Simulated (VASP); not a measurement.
Input of a VASP 6.6.1 run:

INCAR

```
  PREC = Accurate
  ENCUT = 520
  EDIFF = 1E-6
  ISMEAR = -1
  SIGMA = 0.02
  LREAL = F
  LASPH = T
  NELM = 80
  ALGO = Normal
  ISIF = 2
  LWAVE = F
  LCHARG = F
  GGA = PE
  NBANDS = 33
```

The input KPOINTS:

```
Automatic mesh
0
Gamma
  10 10 10
```

POSCAR

```
TiO2
1.0
   -1.9644547630      1.9644547630      4.5663733308
    1.9644547630     -1.9644547630      4.5663733308
    1.9644547630      1.9644547630     -4.5663733308
Ti O
2 4
Direct
    0.7500000000      0.2500000000      0.5000000000
    0.0000000000      0.0000000000      0.0000000000
    0.5369813371      0.0369813371      0.5000000000
    0.7869813371      0.7869813371      0.0000000000
    0.2130186629      0.2130186629      0.0000000000
    0.9630186629      0.4630186629      0.5000000000
```

Potentials or basis: VASP PAW PBE potentials, release 64 (Ti_sv, O).

The run is started by

```sh
$ cat potpaw_PBE.64/Ti_sv/POTCAR potpaw_PBE.64/O/POTCAR > POTCAR
$ mpirun -np 1 vasp_std > vasp.out
```

Q: Predict the pressure.

A: -2.6 GPa.

Q: Predict the largest force.

A: 0.173 eV/Å.

Forces in eV/Å, atoms in the order of the input:
```
Ti   0.000  0.000  0.000
Ti   0.000  0.000  0.000
O    0.000  0.000 -0.173
O    0.000  0.000 -0.173
O    0.000  0.000  0.173
O    0.000  0.000  0.173
```

Caveat: the cell differs from its parent crystal (epitaxial xy strain +4.0%); the stress differs along the axes, from -7 to 6 GPa.

Run time: the PBE single point behind this (6 atoms in its input) took 10 min (wall time) on one MPI rank of Intel Xeon 8259CL. The host was shared, so the time is rough.
